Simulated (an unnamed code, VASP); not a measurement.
# One calculation of P, two programs

```
P
1.0
     2.44794    0.00000    0.00000
     0.00000    2.44794    0.00000
     0.00000    0.00000    2.44794
P
1
Direct
  0.00000 0.00000 0.00000
```

Alike in both runs: functional PBE; k mesh 18 × 18 × 18; occupations gaussian, width 0.1 eV; no spin polarisation.

The unnamed code relaxed the structure, and its values are those at the end. VASP's run is a single point on that final structure, the one shown.

|  | VASP | unnamed code |
| --- | --- | --- |
| version | VASP 6.6.1 | unnamed code |
| potentials or method | VASP PAW PBE potentials, release 64 (P) | scalar-relativistic, plane waves, PAW |
| plane-wave cutoff (eV) | 500 | 420 |
| valence electrons in the cell | 5 | 5 |

VASP gave:

```
gap on the k mesh at the Fermi level (eV) : none
pressure (GPa)                            : -0.3
```

Which values does the unnamed code return?

gap on the k mesh at the Fermi level (eV): none; pressure (GPa): 0.0.

A gap of «none» marks a metal or a gap that the smearing closes. With one functional, cell and mesh, what is left measures potentials, basis and numerics.

Cost of the runs:

|  | unnamed code | VASP |
| --- | --- | --- |
| wall time | 8.8 s | not given |
| run on | 1 thread | 1 core |
| processor | Intel Xeon Platinum 8488C (Sapphire Rapids) | Intel Xeon 8259CL |
| launch command | `dft run input.yaml --threads 1 --pin off --max-ram 2560MiB --backend cpu --events-out ev --progress --plain --runs-dir out` | `mpirun -np 1 vasp_std > vasp.out` |

Each run was timed once on a host shared with other jobs, which can slow it. The unnamed code's time covers its whole relaxation, of 4 steps. The unnamed code was a development build.
